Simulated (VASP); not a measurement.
# CdS: single point with r2SCAN

Crystal: CdS.

```
Cd S
1.0
     0.00000    2.56399    2.72678
     2.56399    0.00000    2.72678
     2.56399    2.56399    0.00000
Cd S
1 1
Direct
  0.00000 0.00000 0.00000
  0.50000 0.50000 0.50000
```

This cell differs from its parent crystal: biaxial xy strain -6.0%.

```json
{"Program": "VASP 6.6.1", "Task": "single point", "Functional": "r2SCAN", "Potentials or basis": "VASP PAW PBE potentials, release 64 (Cd_sv_GW, S)", "Cutoff": "700 eV", "k mesh": "8 × 8 × 8", "Occupations": "fermi-dirac, width 0.02 eV", "Spin": "no spin polarisation", "Dipole correction": "no", "Further INCAR settings": "ALGO = Normal; EDIFF = 1e-06; NBANDS = 20"}
```

The pressure is 14.2 GPa and the band gap on the k mesh is 0.37 eV (least direct gap 3.17 eV).

Stress tensor (GPa, compression positive):
```
17.45  0.00  0.00
 0.00 17.45  0.00
 0.00  0.00  7.56
```

Levels at points of the mesh, in eV from the valence-band top:
| k point | band 10 | band 11 | band 12 | band 13 | band 14 | band 15 | band 16 | band 17 |
| --- | --- | --- | --- | --- | --- | --- | --- | --- |
| (0.00, 0.00, 0.00) | -8.46 | -1.48 | -1.48 | -1.16 | 2.05 | 9.33 | 9.63 | 9.63 |
| (0.50, 0.00, 0.00) | -8.18 | -5.77 | -0.46 | 0.00 | 3.58 | 5.82 | 6.42 | 8.60 |
| (0.50, 0.50, 0.00) | -7.21 | -5.52 | -2.88 | -2.88 | 0.80 | 6.27 | 11.03 | 13.25 |
| (0.50, 0.00, 0.50) | -6.98 | -5.53 | -3.42 | -2.81 | 0.37 | 5.88 | 11.46 | 12.05 |

Wall time 3.5 min on 1 thread of Intel(R) Xeon(R) Platinum 8488C (Sapphire Rapids), on a shared host, peak memory 0.24 GiB.

Caveat: the cell differs from its parent crystal (biaxial xy strain -6.0%); the stress differs along the axes, from 8 to 17 GPa; the structure was generated, so it needn't be the stable form of CdS; semilocal functionals underestimate gaps, and a narrow one can read as zero; the PAW data sets were made with another functional, which shifts forces and pressure a little. A k mesh can miss the band edges.
